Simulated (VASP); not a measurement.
# BeSiAu (P-6m2) in VASP: single point with PBEsol

Aim: the single point of BeSiAu with PBEsol.

Program: VASP 6.6.1. These are calculated values, not measurements. Logs are shortened: lines on timing, memory, paths and dates and some standing lists are left out, and cuts for length are marked.

## Step 1: The cell of the first run

Symmetry: P-6m2, No. 187, hexagonal system. The conventional cell has a = 3.690 Å, b = 3.690 Å, c = 7.581 Å, α = 90.00°, β = 90.00°, γ = 120.00°. Within 3.5 Å of Be (site symmetry -6m2) lie 6 Au at 2.52 Å and 6 Si at 3.41 Å. Within 3.3 Å of Be (site symmetry -6m2) lie 6 Si at 2.41 Å and 6 Au at 3.24 Å. Si (site symmetry 3m) has 1 Si at 2.27 Å and 3 Be at 2.41 Å and 3 Au at 2.50 Å within 3.0 Å. Within 3.3 Å of Au (site symmetry 3m) lie 3 Si at 2.50 Å and 6 Be at 2.52 to 3.24 Å and 1 Au at 2.69 Å.

## Step 2: Single point, PBEsol

Contents of INCAR:

```
PREC     = Accurate       # precision mode
ENCUT    = 600            # plane-wave cutoff, eV
EDIFF    = 1E-6           # SCF threshold, eV
ISMEAR   = -1             # smearing method
SIGMA    = 0.0133         # smearing width, eV
LREAL    = F              # projectors in reciprocal space
LASPH    = T              # aspherical terms in the spheres
NELM     = 120            # most SCF steps
ALGO     = Normal         # electronic algorithm
ISIF     = 2              # what is computed and relaxed
LWAVE    = F              # write WAVECAR
LCHARG   = T              # write CHGCAR
GGA      = PS             # functional
LELF     = T              # ELF
LVHAR    = T            
NBANDS   = 26             # bands
GGA_COMPAT= F
```

Contents of KPOINTS:

```
regular mesh
0
Gamma
  10 10 5
```

Contents of POSCAR:

```
BeSiAu
1.0
    1.8448381460      3.1953534006      0.0000000000
   -1.8448381460      3.1953534006      0.0000000000
    0.0000000000      0.0000000000      7.5805570704
Be Si Au
2 2 2
Direct
    0.0000000000      0.0000000000      0.0000000000
    0.0000000000      0.0000000000      0.5000000000
    0.3333333333      0.3333333333      0.3505999818
    0.3333333333      0.3333333333      0.6494000182
    0.6666666667      0.6666666667      0.1773581843
    0.6666666667      0.6666666667      0.8226418157
```

Potentials or basis: VASP PAW PBE potentials, release 64 (Be, Si, Au).

Run with:

```bash
$ cat potpaw_PBE.64/Be/POTCAR potpaw_PBE.64/Si/POTCAR potpaw_PBE.64/Au/POTCAR > POTCAR
$ mpirun -np 1 vasp_std > vasp.out
```

OUTCAR:

```text
PREC = Accurate
   ENCUT = 600
   EDIFF = 1E-6
   ISMEAR = -1
   LREAL = F
   LASPH = T
   NELM = 120
   ISIF = 2
   GGA = PS

 ion  position               nearest neighbor table
   1  0.000  0.000  0.000-   5 2.52   6 2.52   5 2.52   6 2.52   5 2.52   6 2.52
   2  0.000  0.000  0.500-   3 2.41   4 2.41   3 2.41   4 2.41   3 2.41   4 2.41
   3  0.333  0.333  0.351-   4 2.27   2 2.41   2 2.41   2 2.41   5 2.50   5 2.50   5 2.50
   4  0.333  0.333  0.649-   3 2.27   2 2.41   2 2.41   2 2.41   6 2.50   6 2.50   6 2.50
   5  0.667  0.667  0.177-   3 2.50   3 2.50   3 2.50   1 2.52   1 2.52   1 2.52   6 2.69
   6  0.667  0.667  0.823-   4 2.50   4 2.50   4 2.50   1 2.52   1 2.52   1 2.52   5 2.69

  LATTYP: Found a hexagonal cell.
 ALAT       =     3.6896762920
 C/A-ratio  =     2.0545317449

  Lattice vectors:

 A1 = (   1.8448381460,  -3.1953534006,   0.0000000000)
 A2 = (   1.8448381460,   3.1953534006,   0.0000000000)
 A3 = (   0.0000000000,   0.0000000000,   7.5805570704)

Analysis of symmetry for initial positions (statically):
=====================================================================
 Subroutine PRICEL returns:
 Original cell was already a primitive cell.

 Routine SETGRP: Setting up the symmetry group for a
 hexagonal supercell.

 Subroutine GETGRP returns: Found 12 space group operations
 (whereof 12 operations were pure point group operations)
 out of a pool of 24 trial point group operations.

The static configuration has the point symmetry D_3h.

Analysis of symmetry for dynamics (positions and initial velocities):
=====================================================================
 Subroutine PRICEL returns:
 Original cell was already a primitive cell.

 Routine SETGRP: Setting up the symmetry group for a
 hexagonal supercell.

 Subroutine GETGRP returns: Found 12 space group operations
 (whereof 12 operations were pure point group operations)
 out of a pool of 24 trial point group operations.

The dynamic configuration has the point symmetry D_3h.

 Subroutine INISYM returns: Found 12 space group operations
 (whereof 12 operations are pure point group operations),
 and found     1 'primitive' translations

----------------------------------------------------------------------------------------

[... 99 lines left out ...]
   NELM   =    120;   NELMIN=  2; NELMDL= -5     # of ELM steps
   EDIFF  = 0.1E-05   stopping-criterion for ELM
   LREAL  =      F    real-space projection
   EDIFFG = 0.1E-04   stopping-criterion for IOM
   NSW    =      0    number of steps for IOM
   IBRION =     -1    ionic relax: 0-MD 1-quasi-New 2-CG
   NFREE  =      0    steps in history (QN), initial steepest desc. (CG)
   ISIF   =      2    stress and relaxation
   ISYM   =      2    0-nonsym 1-usesym 2-fastsym
   POTIM  = 0.5000    time-step for ionic-motion
   TEBEG  =    0.0;   TEEND  =   0.0 temperature during run
   PSTRESS=    0.0 pullay stress
   NELECT =      34.0000    total number of electrons
   NUPDOWN=      -1.0000    fix difference up-down
   EMIN   =  10.00;   EMAX   =-10.00  energy-range for DOS
   EFERMI =   0.00;   METHOD = LEGACY
   ISMEAR =    -1;   SIGMA  =   0.01  broadening in eV -4-tet -1-fermi 0-gaus
   EFERMI_NEDOS =   21; number of points for ismear=-14 and -15
   IALGO  =     38    algorithm
   IMIX   =      4    mixing-type and parameters
     AMIX     =   0.40;   BMIX     =  1.00
     AMIX_MAG =   1.60;   BMIX_MAG =  1.00
  volume/ion in A,a.u.               =      14.90       100.52
  Fermi-wavevector in a.u.,A,eV,Ry     =   1.186219  2.241630 19.144983  1.407117
  Thomas-Fermi vector in A             =   2.322397
   LORBIT       =      0    0 simple, 1 ext, 2 COOP (PROOUT), +10 PAW based schemes
   GGA     = PS    functional components
   LHFCALC =     F    Hartree Fock is set to
   AEXX    =    0.0000 exact exchange contribution
   IVDW    =     0    specifies the selected vdW correction
   LEPSILON=     F    determine dielectric tensor
   LRPA    =     F    only Hartree local field effects (RPA)
 non-spin polarized calculation
  energy-cutoff  :      600.00
  volume of cell :       89.37
 maximum number of plane-waves:      3013
 NGX is ok and might be reduce to    30

 number of electron      33.9999998 magnetization

 Free energy of the ion-electron system (eV)
  ---------------------------------------------------
  ext. energy  EPLUGINS =         0.00000000
  ---------------------------------------------------
  free energy    TOTEN  =       -26.54573778 eV

  energy without entropy =      -26.54531199  energy(sigma->0) =      -26.54552488

 E-fermi :   7.7433     XC(G=0): -11.1217

 val. band max:        7.6977477794   @ k =   0.1000  -0.0000   0.0000
 cond. band min:       7.7568245571   @ k =   0.1000  -0.0000   0.2000
 fundamental gap:      0.0590767777
 Fermi energy:         7.7433123067

 k-point     1 :       0.0000    0.0000    0.0000
  band No.  band energies     occupation
      1      -4.1479      2.00000
      2      -1.8519      2.00000
      3      -0.1859      2.00000
      4       1.3884      2.00000
      5       1.4822      2.00000
      6       1.4822      2.00000
[... 685 lines left out ...]
     25      14.3736      0.00000
     26      15.2573      0.00000

 [... further k-points ...]

------------------------ aborting loop because EDIFF is reached ----------------------------------------

  FORCE on cell =-STRESS in cart. coord.  units (eV):
  Direction    XX          YY          ZZ          XY          YZ          ZX
  --------------------------------------------------------------------------------------
  -------------------------------------------------------------------------------------
  Total        0.0359592      0.0359592      0.0201744      0.0000000      0.0000000     -0.0000000
  in kB        0.6446332      0.6446332      0.3616620      0.0000000      0.0000000     -0.0000000
  external PRESSURE =       0.5503095 kB  Pullay stress =       0.0000000 kB

 VOLUME and BASIS-vectors are now :
 -----------------------------------------------------------------------------
  energy-cutoff  :      600.00
  volume of cell :       89.37
      direct lattice vectors                 reciprocal lattice vectors
     1.844838146  3.195353401  0.000000000     0.271026486  0.156477215  0.000000000
    -1.844838146  3.195353401  0.000000000    -0.271026486  0.156477215  0.000000000
     0.000000000  0.000000000  7.580557070     0.000000000  0.000000000  0.131916427

 POSITION                                       TOTAL-FORCE (eV/Angst)
 -----------------------------------------------------------------------------------
      0.00000      0.00000      0.00000        -0.000000      0.000000      0.000000
      0.00000      0.00000      3.79028        -0.000000      0.000000      0.000000
      0.00000      2.13024      2.65774        -0.000000      0.000000     -0.017428
      0.00000      2.13024      4.92281        -0.000000      0.000000      0.017428
      0.00000      4.26047      1.34447         0.000000     -0.000000     -0.010582
      0.00000      4.26047      6.23608         0.000000     -0.000000      0.010582
 -----------------------------------------------------------------------------------
    total drift:                               -0.000000     -0.000000      0.000000

  FREE ENERGIE OF THE ION-ELECTRON SYSTEM (eV)
  ---------------------------------------------------
  free  energy   TOTEN  =       -26.5457377813 eV

  energy  without entropy=      -26.5453119853  energy(sigma->0) =      -26.54552488
```

It took 2.7 min on 1 thread of Intel Xeon 8481C, shared host; peak memory 0.29 GiB.

What came out:

* Free energy: -26.5457 eV
* Pressure: 0.1 GPa
* Largest force: 0.017 eV/Å
* Band gap on the k mesh: zero (bands 17 and 18 overlap by 4.04 eV)

Forces on the atoms (eV/Å):
```
Be   0.000  0.000  0.000
Be   0.000  0.000  0.000
Si   0.000  0.000 -0.017
Si   0.000  0.000  0.017
Au   0.000  0.000 -0.011
Au   0.000  0.000  0.011
```

Caveat: the PAW data sets were made with another functional, which shifts forces and pressure a little; spin-orbit coupling is left out, which moves the levels of the heavy elements.

The gap in the log of VASP goes by the Fermi energy; the results here count the filled bands.